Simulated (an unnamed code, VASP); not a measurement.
**TiH4: VASP beside the unnamed code**

```
Ti H
1.0
     0.00000    3.50701    3.50701
     3.50701    0.00000    3.50701
     3.50701    3.50701    0.00000
Ti H
2 8
Direct
  0.25000 0.25000 0.25000
  0.75000 0.75000 0.75000
  0.60490 0.60490 0.60490
  0.60490 0.60490 0.18529
  0.60490 0.18529 0.60490
  0.18529 0.60490 0.60490
  0.39510 0.39510 0.81471
  0.39510 0.39510 0.39510
  0.39510 0.81471 0.39510
  0.81471 0.39510 0.39510
```

Alike in both runs: functional PBE; k mesh 4 × 4 × 4; occupations gaussian, width 0.1 eV; no spin polarisation.

The unnamed code relaxed the structure, and its values are those at the end. VASP's run is a single point on that final structure, the one shown.

```csv
,VASP,unnamed code
version,VASP 6.6.1,unnamed code
potentials or method,"VASP PAW PBE potentials, release 64 (Ti_sv, H)","scalar-relativistic, plane waves, PAW"
plane-wave cutoff (eV),520,420
valence electrons in the cell,32,32
```

```tsv
	VASP	unnamed code	unnamed code less VASP
gap on the k mesh at the Fermi level (eV)	none	none	-
pressure (GPa)	0.1	0.2	+0.19
```

A gap of «none» marks a metal or a gap that the smearing closes.

The k mesh is coarse, so the values compare programs but aren't converged.

Cost of the runs:

|  | VASP | unnamed code |
| --- | --- | --- |
| wall time | not given | 8.7 s |
| run on | 1 core | 1 thread |
| processor | Intel Xeon 8259CL | Intel Xeon Platinum 8375C (Ice Lake) |
| launch command | `mpirun -np 1 vasp_std > vasp.out` | `dft run input.yaml --threads 1 --pin off --max-ram 2048MiB --backend cpu --events-out ev --progress --plain --runs-dir out` |

Each run was timed once on a shared host, so it is rough. The unnamed code's time covers its whole relaxation, of 6 steps. The unnamed code was a development build.
